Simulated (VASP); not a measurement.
Here is a VASP 6.6.1 calculation.

INCAR

```
SYSTEM = In2GeS2
  PREC = Accurate
  ENCUT = 600
  EDIFF = 1E-7
  ISMEAR = 0
  SIGMA = 0.1
  LREAL = .False.
  LASPH = .True.
  NELM = 60
  ALGO = Normal
  ISIF = 3
  LWAVE = .False.
  LCHARG = .False.
  GGA = PE
  IBRION = 2
  NSW = 90
  EDIFFG = -0.04
```

File KPOINTS:

```
Automatic mesh
0
Gamma
  4 4 4
  0 0 0
```

POSCAR

```
In2GeS2
1.0
   -2.7300153500      2.7300153500      4.8172670800
    2.7300153500     -2.7300153500      4.8172670800
    2.7300153500      2.7300153500     -4.8172670800
In Ge S
2 1 2
Direct
    0.7997564100      0.7997564100      0.0000000000
    0.2002435900      0.2002435900      0.0000000000
    0.5000000000      0.5000000000      0.0000000000
    0.7500000000      0.2500000000      0.5000000000
    0.2500000000      0.7500000000      0.5000000000
```

Potentials or basis: VASP PAW PBE potentials, release 64 (In_d, Ge_d, S).

Launch:

```bash
$ cat potpaw_PBE.64/In_d/POTCAR potpaw_PBE.64/Ge_d/POTCAR potpaw_PBE.64/S/POTCAR > POTCAR
$ mpirun -np 1 vasp_std > vasp.out
```

Task: What does it give for the space group after relaxing (to 0.1 Å)?

Result: I4/mmm (No. 139).

Task: Predict the relaxed cell.

Result: a = 5.721 Å, b = 5.721 Å, c = 5.721 Å, α = 125.53°, β = 125.53°, γ = 80.67°.

The path:
```tsv
step	energy change (eV)	largest force (eV/Å)	pressure (GPa)	volume (Å³)
1	0.0000	0.3072	-2.53	143.61
2	-0.1475	0.7894	-0.63	134.36
3	-0.1853	1.1710	1.13	128.23
4	-0.3031	1.3548	1.36	125.60
5	-0.5630	1.3016	3.02	117.60
6	-0.6899	0.3657	1.09	120.00
7	-0.6969	0.0598	0.62	120.71
8	-0.7253	0.1359	0.07	121.59
9	-0.7408	0.2443	-0.54	122.73
10	-0.7415	0.2717	-0.66	122.98
11	-0.7525	0.2715	-0.37	121.85
12	-0.7696	0.2786	0.80	118.45
13	-0.7782	0.1931	0.66	118.60
14	-0.7873	0.1218	0.35	118.97
15	-0.7876	0.0570	0.39	118.90
16	-0.7876	0.0709	0.39	118.92
17	-0.7892	0.0290	0.09	119.61
```

Caveat: the volume moved by over 15 % at a fixed basis, so the end points are rough.

Time and hardware: the PBE cell relaxation behind this (5 atoms in its input) took 30 min (wall time) on one MPI rank of Intel Xeon Platinum 8259CL (Skylake/Cascade Lake). The host was shared with other jobs.
